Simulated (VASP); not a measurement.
Wanted: the native input for a VASP 6.6.1 run.

```yaml
Task: single point
Functional: PBE
Potentials_or_basis: VASP PAW PBE potentials, release 64 (Cd, S)
Cutoff: 520 eV
k_mesh: 1 × 1 × 14
Occupations: gaussian, width 0.05 eV
Spin: collinear spin
Starting_moments: "[0.5, 0.5] μB"
Dipole_correction: no
Further_INCAR_settings: ALGO = Normal; EDIFF = 1e-06; NBANDS = 20
```

The structure of CdS lies in POSCAR:

```
CdS
1.0
    9.0000000000      0.0000000000      0.0000000000
    0.0000000000      9.3000000000      0.0000000000
    0.0000000000      0.0000000000      4.5712095287
Cd S
1 1
Direct
    0.5000000000      0.5000000000     -0.0174685618
    0.5000000000      0.5000000000      0.4824685618
```

These files were run (other wordings do the same):

INCAR

```
PREC = Accurate
ENCUT = 520
EDIFF = 1E-6
ISMEAR = 0
SIGMA = 0.05
LREAL = False
LASPH = True
NELM = 150
ALGO = Normal
ISIF = 2
LWAVE = False
LCHARG = True
ISPIN = 2
MAGMOM = 0.5 0.5
LORBIT = 11
GGA = PE
LELF = True
LVHAR = True
NBANDS = 20
```

KPOINTS

```
regular mesh
0
Gamma
  1 1 14
```

Potentials or basis: VASP PAW PBE potentials, release 64 (Cd, S).

Launch:

```bash
$ cat potpaw_PBE.64/Cd/POTCAR potpaw_PBE.64/S/POTCAR > POTCAR
$ mpirun -np 1 vasp_std > vasp.out
```

It gave:

```yaml
Largest_force: 0.007 eV/Å
Band_gap_on_the_k_mesh: 1.06 eV (least direct gap 1.95 eV)
Net_moment: 0.00 μB per cell
Valence_electrons_inside_the_program's_atomic_spheres: Cd 10.30; S 3.73
```

It took 4.2 min on 1 thread of Intel Xeon 8259CL (shared host), peak memory 0.57 GiB.
